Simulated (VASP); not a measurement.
## RaGe: single point with PBEsol

The system is RaGe.

```
Ra Ge
1.0
     4.36030    0.00000    0.00000
     0.00000    4.36030    0.00000
     0.00000    0.00000    4.36030
Ra Ge
1 1
Direct
  0.00000 0.00000 0.00000
  0.50000 0.50000 0.50000
```

| Property | Result |
| --- | --- |
| Program | VASP 6.6.1 |
| Task | single point |
| Functional | PBEsol |
| Potentials or basis | VASP PAW PBE potentials, release 64 (Ra_sv, Ge_d) |
| Cutoff | 500 eV |
| k mesh | 4 × 4 × 4 |
| Occupations | gaussian, width 0.05 eV |
| Spin | no spin polarisation |
| Dipole correction | no |
| Further INCAR settings | ALGO = Normal; EDIFF = 1e-06; NBANDS = 19 |

```json
{"Pressure": "-4.2 GPa", "Band gap on the k mesh": "zero (bands 12 and 13 overlap by 2.71 eV)"}
```

Levels at points of the mesh, in eV from the Fermi level:
```tsv
k point	band 9	band 10	band 11	band 12	band 13	band 14	band 15	band 16
(0.00, 0.00, 0.00)	-11.38	-7.78	1.15	1.15	1.25	1.25	1.25	2.02
(0.50, 0.00, 0.00)	-11.32	-6.82	-2.37	0.62	0.62	1.97	4.44	5.26
(0.50, 0.50, 0.00)	-11.27	-7.06	-0.41	-0.41	1.04	1.56	3.06	3.64
(0.50, 0.50, 0.50)	-11.75	-6.61	-1.56	-1.56	-1.56	5.26	5.26	5.26
```

Wall time 8.5 s on 1 thread of AMD EPYC 9R45 96-Core Processor (Zen 5), on a shared host, peak memory 0.16 GiB.

Caveat: the k points lie up to 0.36 Å⁻¹ apart, too coarse for converged energies and pressures of a metal; the PAW data sets were made with another functional, which shifts forces and pressure a little; spin-orbit coupling is left out, which moves the levels of the heavy elements.
